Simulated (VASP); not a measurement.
SrHgN, 3 atoms in the cell. Symmetry: Pmmm, No. 47, orthorhombic system. Conventional cell: a = 3.947 Å, b = 3.974 Å, c = 4.005 Å, α = 90.00°, β = 90.00°, γ = 90.00°. Within 2.9 Å of Sr (site symmetry mmm) lie 2 N at 2.00 Å and 4 Hg at 2.80 Å. Within 3.7 Å of Hg (site symmetry mmm) lie 4 Sr at 2.80 Å and 8 N at 3.44 Å. Within 2.7 Å of N (site symmetry mmm) lie 2 Sr at 2.00 Å. The cell was generated, and may not be a known phase.

```yaml
Program: VASP 6.6.1
Task: relaxation of cell and atoms
Functional: PBE
Potentials_or_basis: VASP PAW PBE potentials, release 64 (Sr_sv, Hg, N)
Cutoff: 600 eV
k_mesh: 4 × 4 × 4
Occupations: gaussian, width 0.1 eV
Spin: no spin polarisation
Dipole_correction: no
Further_INCAR_settings: ALGO = Fast; EDIFF = 1e-06; IBRION = 2; EDIFFG = -0.04; NSW = 90; ISIF = 3
```

Potentials or basis: VASP PAW PBE potentials, release 64 (Sr_sv, Hg, N).

Launch:

```console
$ cat potpaw_PBE.64/Sr_sv/POTCAR potpaw_PBE.64/Hg/POTCAR potpaw_PBE.64/N/POTCAR > POTCAR
$ mpirun -np 1 vasp_std > vasp.out
```

Hardware: 1 thread of Oxide Virtual Turin-like Processor (shared host).

Q: Estimate the wall time of this run.

A: Run time: 6.6 min on 1 thread of Oxide Virtual Turin-like Processor (shared host), peak memory 0.18 GiB. Counts: scf iterations 133, k points 27, ion steps 9.
